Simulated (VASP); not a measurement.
A run of VASP 6.6.1:

The input INCAR:

```
SYSTEM = SiO2
PREC     = Accurate       ! precision mode
ENCUT    = 520            ! plane-wave cutoff, eV
EDIFF    = 1E-6           ! SCF threshold, eV
ISMEAR   = 0              ! smearing method
SIGMA    = 0.05           ! smearing width, eV
LREAL    = .False.        ! projectors in reciprocal space
LASPH    = .True.         ! aspherical terms in the spheres
NELM     = 120            ! most SCF steps
ALGO     = Normal         ! electronic algorithm
ISIF     = 2              ! what is computed and relaxed
LWAVE    = .False.        ! write WAVECAR
LCHARG   = .False.        ! write CHGCAR
LDIPOL   = .True.       
IDIPOL   = 3            
DIPOL    = 0.5 0.5 0.500
GGA      = PE             ! functional
IVDW     = 12             ! dispersion correction
NBANDS   = 15             ! bands
GGA_COMPAT= .False.      
NELMDL   = -8
```

KPOINTS

```
Automatic mesh
0
Gamma
  45 45 1
  0 0 0
```

Contents of POSCAR:

```
SiO2
1.0
    2.6144843921      0.0000000000      0.0000000000
   -1.3072421960      2.2642099013      0.0000000000
    0.0000000000      0.0000000000     19.1731837164
Si O
1 2
Direct
    0.0000000000      0.0000000000      0.5000001954
    0.3333333333      0.6666666667      0.5566724793
    0.3333333333      0.6666666667      0.4433275207
```

Potentials or basis: VASP PAW PBE potentials, release 64 (Si, O).

Run with:

```sh
$ cat potpaw_PBE.64/Si/POTCAR potpaw_PBE.64/O/POTCAR > POTCAR
$ mpirun -np 1 vasp_std > vasp.out
```

Hardware: 1 thread of AMD EPYC 7R13 (shared host).

**Question.** Estimate the wall time of this run.

**Answer.** Wall time 9.3 min on 1 thread of AMD EPYC 7R13, on a shared host, peak memory 0.4 GiB. Counts: scf iterations 23, k points 192.
